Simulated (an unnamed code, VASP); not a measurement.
Two plane-wave programs on InAs

POSCAR

```
InAs
1.0
    0.0000000000      2.9085821147      3.0545915928
    2.9085821147      0.0000000000      3.0545915928
    2.9085821147      2.9085821147      0.0000000000
In As
1 1
Direct
    0.0000000000      0.0000000000      0.0000000000
    0.2500000000      0.2500000000      0.2500000000
```

INCAR.step1

```
SYSTEM = InAs
PREC = Accurate
ENCUT = 560
ISMEAR = -1
SIGMA = 0.02
LREAL = .FALSE.
LASPH = .TRUE.
NELM = 120
NBANDS = 21
GGA = PE
ALGO = Normal
EDIFF = 1E-5
LWAVE = .TRUE.
LCHARG = .FALSE.
GGA_COMPAT = .FALSE.
```

The input INCAR.step2:

```
SYSTEM = InAs
PREC = Accurate
ENCUT = 560
EDIFF = 1E-6
ISMEAR = -1
SIGMA = 0.02
LREAL = .FALSE.
LASPH = .TRUE.
NELM = 120
ALGO = Normal
ISIF = 2
LWAVE = .FALSE.
LCHARG = .TRUE.
METAGGA = R2SCAN
LMIXTAU = .TRUE.
LELF = .TRUE.
LVHAR = .TRUE.
NBANDS = 21
ISTART = 1
GGA_COMPAT = .FALSE.
```

File KPOINTS:

```
regular mesh
0
G
  8 8 8
  0 0 0
```

Input for the unnamed code:

```yaml
crystal:
  lattice:
    - [0.0, 2.9085821147, 3.0545915928]
    - [2.9085821147, 0.0, 3.0545915928]
    - [2.9085821147, 2.9085821147, 0.0]
  atoms:
    - { symbol: In, position: [0.0, 0.0, 0.0] }
    - { symbol: As, position: [0.25, 0.25, 0.25] }
kpoints:
  mp_grid: { grid: [8, 8, 8] }
  band_path:
    path:
      - [0.0, 0.0, 0.0]
      - [-0.5, -0.5, 0.0]
      - [-0.375, -0.375, 0.25]
      - [-0.375, 0.0, 0.375]
      - [0.0, 0.0, 0.5]
      - [-0.5, -0.25, 0.25]
    npoints: 1
hamiltonian:
  xc: r2scan
scf:
  occupations: { method: fermi_dirac, width: 0.02 }
  n_extra_bands: 4
output:
  forces: true
  stress: true
  eigenvalues: true
```

Change from the starting cell: biaxial xy strain -4.8%.

Alike in both runs: task single point; functional r2SCAN; k mesh 8 × 8 × 8; occupations fermi-dirac, width 0.02 eV; no spin polarisation.

|  | VASP | unnamed code |
| --- | --- | --- |
| version | VASP 6.6.1 | unnamed code |
| potentials or method | VASP PAW PBE potentials, release 64 (In_d, As_d) | plane waves, PAW |
| plane-wave cutoff (eV) | 560 | 500 |
| valence electrons in the cell | 28 | 28 |

|  | VASP | unnamed code | unnamed code less VASP |
| --- | --- | --- | --- |
| pressure (GPa) | 7.0 | 7.0 | -0.01 |
| traceless stress, the component that is largest in VASP (GPa) | -1.27 | -1.27 | 0.000 |

VASP's potentials were made for PBE, not for r2SCAN. With one functional, cell and mesh, what is left measures potentials, basis and numerics.

Run times:

- unnamed code: 10 s of wall time on 4 threads of an Intel Xeon at 2.5 GHz (Skylake/Cascade Lake), started by `dft run input.yaml --threads 4 --pin off --max-ram 4608MiB --backend cpu --events-out ev --progress --plain --runs-dir out`.

Each run was timed once on a host shared with other jobs, which can slow it. A run may also have computed things that aren't shown. The unnamed code was a development build. These times show the scale of the cost.
